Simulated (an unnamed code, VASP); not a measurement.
## Hg in VASP and in the unnamed code

File INCAR:

```
SYSTEM = Hg
ALGO = Normal
EDIFF = 1E-6
EDIFFG = -0.005
ENCUT = 600
GGA = PE
IBRION = 2
ISIF = 3
ISMEAR = -1
LASPH = .TRUE.
LCHARG = .FALSE.
LREAL = .FALSE.
LWAVE = .FALSE.
NELM = 80
NSW = 45
PREC = Accurate
SIGMA = 0.05
```

Contents of KPOINTS:

```
k-points
0
G
  13 13 13
  0 0 0
```

The input POSCAR:

```
Hg
1.0
    3.1111720119      0.0000000000      0.0000000000
    0.0000000000      3.1111720119      0.0000000000
    0.0000000000      0.0000000000      3.1111720119
Hg
1
Direct
    0.0000000000      0.0000000000      0.0000000000
```

Input for the unnamed code:

```yaml
crystal:
  lattice:
    - [3.1111720119, 0.0, 0.0]
    - [0.0, 3.1111720119, 0.0]
    - [0.0, 0.0, 3.1111720119]
  atoms:
    - { symbol: Hg, position: [0.0, 0.0, 0.0] }
kpoints:
  mp_grid: { grid: [13, 13, 13] }
scf:
  occupations: { method: fermi_dirac, width: 0.05 }
hamiltonian:
  xc: pbe
  pseudopotentials:
    kind: all_electron
    lapw: { basis_error: 0.0005 }
    relativity: none
output:
  forces: true
  stress: true
  eigenvalues: true
  populations: true
relax:
  f_tol: 0.005
  max_steps: 25
  cell: {}
```

Alike in both runs: task relaxation of cell and atoms; functional PBE; k mesh 13 × 13 × 13; occupations fermi-dirac, width 0.05 eV; no spin polarisation.

|  | VASP | unnamed code |
| --- | --- | --- |
| version | VASP 6.6.1 | unnamed code |
| potentials or method | VASP PAW PBE potentials, release 64 (Hg), cutoff 600 eV | all-electron LAPW, non-relativistic |

The unnamed code gave:

```
relaxed volume (Å³/atom)                                                      : 32.17
relaxed length of the cell vector where the two differ most in proportion (Å) : 3.180
```

**Question.** Estimate VASP's values.

**Answer.** Relaxed volume (Å³/atom): 30.60; relaxed length of the cell vector where the two differ most in proportion (Å): 3.128.

The unnamed code ran all-electron here, and VASP with PAW potentials.

Neither program's run includes spin-orbit coupling.

Cost of the runs:

- unnamed code: 29 s of wall time on 1 thread of an Arm Neoverse V1, started by `dft run input.yaml --threads 1 --pin off --max-ram 3072MiB --backend cpu --events-out ev --progress --plain --runs-dir out`.

Each time is that of a single run on a host shared with other jobs, which can slow it. The unnamed code's time covers its whole relaxation, of 4 steps. The unnamed code was a development build.
